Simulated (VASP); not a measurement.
# CdTe in VASP: notebook

Runs on CdTe. Level: revPBE. Tasks: single point.

All numbers are computed with VASP 6.6.1; they aren't measurements. Logs are shortened: lines on timing, memory, paths and dates and some standing lists are left out, and cuts for length are marked.

## 1. The cell of the first run

It takes space group F-43m (No. 216, cubic). Conventional cell: a = 6.410 Å, b = 6.410 Å, c = 6.410 Å, α = 90.00°, β = 90.00°, γ = 90.00°. Within 3.7 Å of Cd (site symmetry -43m) lie 4 Te at 2.78 Å. Within 3.7 Å of Te (site symmetry -43m) lie 4 Cd at 2.78 Å.

## 2. Single point, revPBE

File INCAR:

```
SYSTEM = CdTe
ALGO = Normal ; EDIFF = 1E-7
ENCUT = 520 ; GGA = RE
ISIF = 2 ; ISMEAR = 0
LASPH = .TRUE. ; LCHARG = .FALSE.
LREAL = .FALSE. ; LWAVE = .FALSE.
NBANDS = 16 ; NELM = 100
PREC = Accurate ; SIGMA = 0.01
```

File KPOINTS:

```
k-points
0
G
  5 5 5
  0 0 0
```

File POSCAR:

```
CdTe
1.0
    0.0000000000      3.2050000000      3.2050000000
    3.2050000000      0.0000000000      3.2050000000
    3.2050000000      3.2050000000      0.0000000000
Cd Te
1 1
Direct
    0.0000000000      0.0000000000      0.0000000000
    0.2500000000      0.2500000000      0.2500000000
```

Potentials or basis: VASP PAW PBE potentials, release 64 (Cd, Te).

Run with:

```bash
cat potpaw_PBE.64/Cd/POTCAR potpaw_PBE.64/Te/POTCAR > POTCAR
mpirun -np 1 vasp_std > vasp.out
```

OUTCAR:

```text
SYSTEM = CdTe
   EDIFF = 1E-7
   ENCUT = 520
   GGA = RE
   ISIF = 2
   ISMEAR = 0
   LASPH = .TRUE.
   LREAL = .FALSE.
   NELM = 100
   PREC = Accurate

 ion  position               nearest neighbor table
   1  0.000  0.000  0.000-   2 2.78   2 2.78   2 2.78   2 2.78
   2  0.250  0.250  0.250-   1 2.78   1 2.78   1 2.78   1 2.78

  LATTYP: Found a face centered cubic cell.
 ALAT       =     6.4100000000

  Lattice vectors:

 A1 = (   0.0000000000,   3.2050000000,   3.2050000000)
 A2 = (   3.2050000000,   0.0000000000,   3.2050000000)
 A3 = (   3.2050000000,   3.2050000000,   0.0000000000)

Analysis of symmetry for initial positions (statically):
=====================================================================
 Subroutine PRICEL returns:
 Original cell was already a primitive cell.

 Routine SETGRP: Setting up the symmetry group for a
 face centered cubic supercell.

 Subroutine GETGRP returns: Found 24 space group operations
 (whereof 24 operations were pure point group operations)
 out of a pool of 48 trial point group operations.

The static configuration has the point symmetry T_d .

Analysis of symmetry for dynamics (positions and initial velocities):
=====================================================================
 Subroutine PRICEL returns:
 Original cell was already a primitive cell.

 Routine SETGRP: Setting up the symmetry group for a
 face centered cubic supercell.

 Subroutine GETGRP returns: Found 24 space group operations
 (whereof 24 operations were pure point group operations)
 out of a pool of 48 trial point group operations.

The dynamic configuration has the point symmetry T_d .

 Subroutine INISYM returns: Found 24 space group operations
 (whereof 24 operations are pure point group operations),
 and found     1 'primitive' translations

----------------------------------------------------------------------------------------

                                     Primitive cell

  volume of cell :      65.8437

  direct lattice vectors                    reciprocal lattice vectors
     0.000000000  3.205000000  3.205000000    -0.156006240  0.156006240  0.156006240
     3.205000000  0.000000000  3.205000000     0.156006240 -0.156006240  0.156006240
     3.205000000  3.205000000  0.000000000     0.156006240  0.156006240 -0.156006240

  length of vectors
     4.532554467  4.532554467  4.532554467     0.270210734  0.270210734  0.270210734

[... 64 lines left out ...]
   NELM   =    100;   NELMIN=  2; NELMDL= -5     # of ELM steps
   EDIFF  = 0.1E-06   stopping-criterion for ELM
   LREAL  =      F    real-space projection
   EDIFFG = 0.1E-05   stopping-criterion for IOM
   NSW    =      0    number of steps for IOM
   IBRION =     -1    ionic relax: 0-MD 1-quasi-New 2-CG
   NFREE  =      0    steps in history (QN), initial steepest desc. (CG)
   ISIF   =      2    stress and relaxation
   ISYM   =      2    0-nonsym 1-usesym 2-fastsym
   POTIM  = 0.5000    time-step for ionic-motion
   TEBEG  =    0.0;   TEEND  =   0.0 temperature during run
   PSTRESS=    0.0 pullay stress
   NELECT =      18.0000    total number of electrons
   NUPDOWN=      -1.0000    fix difference up-down
   EMIN   =  10.00;   EMAX   =-10.00  energy-range for DOS
   EFERMI =   0.00;   METHOD = LEGACY
   ISMEAR =     0;   SIGMA  =   0.01  broadening in eV -4-tet -1-fermi 0-gaus
   EFERMI_NEDOS =   21; number of points for ismear=-14 and -15
   IALGO  =     38    algorithm
   IMIX   =      4    mixing-type and parameters
     AMIX     =   0.40;   BMIX     =  1.00
     AMIX_MAG =   1.60;   BMIX_MAG =  1.00
  volume/ion in A,a.u.               =      32.92       222.17
  Fermi-wavevector in a.u.,A,eV,Ry     =   1.062497  2.007828 15.359610  1.128899
  Thomas-Fermi vector in A             =   2.197950
   LORBIT       =      0    0 simple, 1 ext, 2 COOP (PROOUT), +10 PAW based schemes
   GGA     = RE    functional components
   LHFCALC =     F    Hartree Fock is set to
   AEXX    =    0.0000 exact exchange contribution
   IVDW    =     0    specifies the selected vdW correction
   LEPSILON=     F    determine dielectric tensor
   LRPA    =     F    only Hartree local field effects (RPA)
 non-spin polarized calculation
 Gauss-broadening in eV      SIGMA  =   0.01
  energy-cutoff  :      520.00
  volume of cell :       65.84
 maximum number of plane-waves:      1807
 NGX is ok and might be reduce to    36
   NGX = 17   NGY = 17   NGZ = 17

 number of electron      17.9999995 magnetization

 Free energy of the ion-electron system (eV)
  ---------------------------------------------------
  ext. energy  EPLUGINS =         0.00000000
  ---------------------------------------------------
  free energy    TOTEN  =        -4.10108039 eV

  energy without entropy =       -4.10108039  energy(sigma->0) =       -4.10108039

 E-fermi :   2.8385     XC(G=0):  -8.5709

 val. band max:        2.7455295583   @ k =   0.0000   0.0000   0.0000
 cond. band min:       3.7263314666   @ k =   0.0000   0.0000   0.0000
 fundamental gap:      0.9808019083
 Fermi energy:         2.8384728442

 k-point     1 :       0.0000    0.0000    0.0000
  band No.  band energies     occupation
      1      -8.5891      2.00000
      2      -5.6743      2.00000
      3      -5.6743      2.00000
      4      -5.6743      2.00000
      5      -5.3908      2.00000
      6      -5.3908      2.00000
[... 167 lines left out ...]
      3      -5.5444      2.00000
      4      -5.4303      2.00000
      5      -5.3823      2.00000
      6      -4.8614      2.00000
[... 8 lines left out ...]
     15      12.9913      0.00000
     16      15.0036      0.00000

------------------------ aborting loop because EDIFF is reached ----------------------------------------

  FORCE on cell =-STRESS in cart. coord.  units (eV):
  Direction    XX          YY          ZZ          XY          YZ          ZX
  --------------------------------------------------------------------------------------
  -------------------------------------------------------------------------------------
  Total        2.3528851      2.3528851      2.3528851      0.0000000     -0.0000000      0.0000000
  in kB       57.2528631     57.2528631     57.2528631      0.0000000     -0.0000000      0.0000000
  external PRESSURE =      57.2528631 kB  Pullay stress =       0.0000000 kB

 VOLUME and BASIS-vectors are now :
 -----------------------------------------------------------------------------
  energy-cutoff  :      520.00
  volume of cell :       65.84
      direct lattice vectors                 reciprocal lattice vectors
     0.000000000  3.205000000  3.205000000    -0.156006240  0.156006240  0.156006240
     3.205000000  0.000000000  3.205000000     0.156006240 -0.156006240  0.156006240
     3.205000000  3.205000000  0.000000000     0.156006240  0.156006240 -0.156006240

 POSITION                                       TOTAL-FORCE (eV/Angst)
 -----------------------------------------------------------------------------------
      0.00000      0.00000      0.00000        -0.000000     -0.000000     -0.000000
      1.60250      1.60250      1.60250         0.000000      0.000000      0.000000
 -----------------------------------------------------------------------------------
    total drift:                               -0.000000     -0.000000     -0.000000

  FREE ENERGIE OF THE ION-ELECTRON SYSTEM (eV)
  ---------------------------------------------------
  free  energy   TOTEN  =        -4.1010803874 eV

  energy  without entropy=       -4.1010803874  energy(sigma->0) =       -4.10108039
```

Run time: 33 s. Hardware: 1 thread of AMD EPYC 7R13, shared host; peak memory 0.18 GiB.

Results:

```
Free energy            : -4.1011 eV
Pressure               : 5.7 GPa
Band gap on the k mesh : 0.98 eV, direct
```

Caveat: the PAW data sets were made with another functional, which shifts forces and pressure a little; spin-orbit coupling is left out, which moves the levels of the heavy elements. revPBE gaps usually lie below the measured ones, often by a third to a half.

## 3. Single point, revPBE

File INCAR:

```
SYSTEM = CdTe
PREC = Accurate
ENCUT = 520
EDIFF = 1E-6
ISMEAR = 0
SIGMA = 0.01
LREAL = .False.
LASPH = .True.
NELM = 80
ALGO = Normal
ISIF = 2
LWAVE = .False.
LCHARG = .False.
GGA = RE
NBANDS = 16
```

File KPOINTS:

```
regular mesh
0
Gamma
  5 5 5
  0 0 0
```

Changes to POSCAR since step 2:

```diff
@@ -8,3 +8,3 @@
 Direct
-    0.0000000000      0.0000000000      0.0000000000
+    0.0156006240     -0.0156006240     -0.0156006240
     0.2500000000      0.2500000000      0.2500000000
```

Potentials or basis: VASP PAW PBE potentials, release 64 (Cd, Te).

Run with:

```bash
cat potpaw_PBE.64/Cd/POTCAR potpaw_PBE.64/Te/POTCAR > POTCAR
mpirun -np 1 vasp_std > vasp.out
```

Wall time 47 s (1 thread of AMD EPYC 7R13, shared host); peak memory 0.18 GiB.

Results (log left out):

| Item | Value |
| --- | --- |
| Free energy | -4.0743 eV |
| Pressure | 5.9 GPa |
| Largest force | 0.535 eV/Å |
| Band gap on the k mesh | 0.92 eV, direct |

Forces on the atoms (eV/Å):
```
Cd   0.535  0.000  0.000
Te  -0.535  0.000  0.000
```

Stress tensor (GPa, compression positive):
```
 5.76  0.00  0.00
 0.00  5.98 -2.00
 0.00 -2.00  5.98
```

Levels at points of the mesh, in eV from the valence-band top:
| k point | band 6 | band 7 | band 8 | band 9 | band 10 | band 11 | band 12 | band 13 |
| --- | --- | --- | --- | --- | --- | --- | --- | --- |
| (0.00, 0.00, 0.00) | -8.21 | -0.15 | -0.06 | 0.00 | 0.92 | 4.50 | 4.55 | 4.64 |

Caveat: the PAW data sets were made with another functional, which shifts forces and pressure a little; spin-orbit coupling is left out, which moves the levels of the heavy elements.

## 4. Single point, revPBE

File INCAR:

```
  PREC = Accurate
  ENCUT = 520
  EDIFF = 1E-7
  ISMEAR = 0
  SIGMA = 0.01
  LREAL = False
  LASPH = True
  NELM = 60
  ALGO = Normal
  ISIF = 2
  LWAVE = False
  LCHARG = False
  GGA = RE
  NBANDS = 16
```

File KPOINTS:

```
Automatic mesh
0
Gamma
  5 5 5
```

Changes to POSCAR since step 3:

```diff
@@ -8,3 +8,3 @@
 Direct
-    0.0156006240     -0.0156006240     -0.0156006240
+   -0.0156006240      0.0156006240      0.0156006240
     0.2500000000      0.2500000000      0.2500000000
```

Run with:

```bash
cat potpaw_PBE.64/Cd/POTCAR potpaw_PBE.64/Te/POTCAR > POTCAR
mpirun -np 1 vasp_std > vasp.out
```

Run time: 74 s. Hardware: 1 thread of AMD EPYC 7R13, shared host; peak memory 0.18 GiB.

It converged, with:

```
Free energy            : -4.0743 eV
Pressure               : 5.9 GPa
Largest force          : 0.535 eV/Å
Band gap on the k mesh : 0.92 eV, direct
```

Forces in eV/Å, atoms in the order of the input:
```
Cd  -0.535  0.000  0.000
Te   0.535  0.000  0.000
```

Stress tensor (GPa, compression positive):
```
5.75 0.00 0.00
0.00 5.98 2.00
0.00 2.00 5.98
```

Levels at points of the mesh, in eV from the valence-band top:
| k point | band 6 | band 7 | band 8 | band 9 | band 10 | band 11 | band 12 | band 13 |
| --- | --- | --- | --- | --- | --- | --- | --- | --- |
| (0.00, 0.00, 0.00) | -8.21 | -0.15 | -0.06 | 0.00 | 0.92 | 4.50 | 4.55 | 4.64 |

Caveat: the PAW data sets were made with another functional, which shifts forces and pressure a little; spin-orbit coupling is left out, which moves the levels of the heavy elements. Expect the measured gap to be larger: semilocal functionals such as revPBE lack the derivative discontinuity.
